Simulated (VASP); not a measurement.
Here is a VASP 6.6.1 calculation.

File INCAR:

```
SYSTEM = Cu2O
PREC = Accurate
ENCUT = 600
EDIFF = 1E-6
ISMEAR = 0
SIGMA = 0.02
LREAL = .FALSE.
LASPH = .TRUE.
NELM = 120
ALGO = Normal
ISIF = 2
LWAVE = .FALSE.
LCHARG = .TRUE.
GGA = PE
LELF = .TRUE.
LVHAR = .TRUE.
NBANDS = 37
GGA_COMPAT = .FALSE.
```

KPOINTS

```
Automatic mesh
0
G
  8 8 8
  0 0 0
```

Contents of POSCAR:

```
Cu2O
1.0
    4.4369887703      0.0000000000      0.0000000000
    0.0000000000      4.4369887703      0.0000000000
    0.0000000000      0.0000000000      4.4369887703
Cu O
4 2
Direct
    0.2500000000      0.2500000000      0.2500000000
    0.2500000000      0.7500000000      0.7500000000
    0.7500000000      0.7500000000      0.2500000000
    0.7500000000      0.2500000000      0.7500000000
    0.0000000000      0.0000000000      0.0000000000
    0.5000000000      0.5000000000      0.5000000000
```

Potentials or basis: VASP PAW PBE potentials, release 64 (Cu, O).

Launch:

```bash
$ cat potpaw_PBE.64/Cu/POTCAR potpaw_PBE.64/O/POTCAR > POTCAR
$ mpirun -np 1 vasp_std > vasp.out
```

**Question.** What does it give for the pressure?

**Answer.** -8.1 GPa.

**Question.** What does it give for the band gap on the k mesh?

**Answer.** 0.30 eV.

Caveat: the cell stands under tension; semilocal functionals underestimate gaps, and a narrow one can read as zero. A k mesh can miss the band edges.

The PBE single point behind this (6 atoms in its input) needed 3.1 min of wall time on one MPI rank of Intel Xeon 8259CL. The host was shared with other jobs.
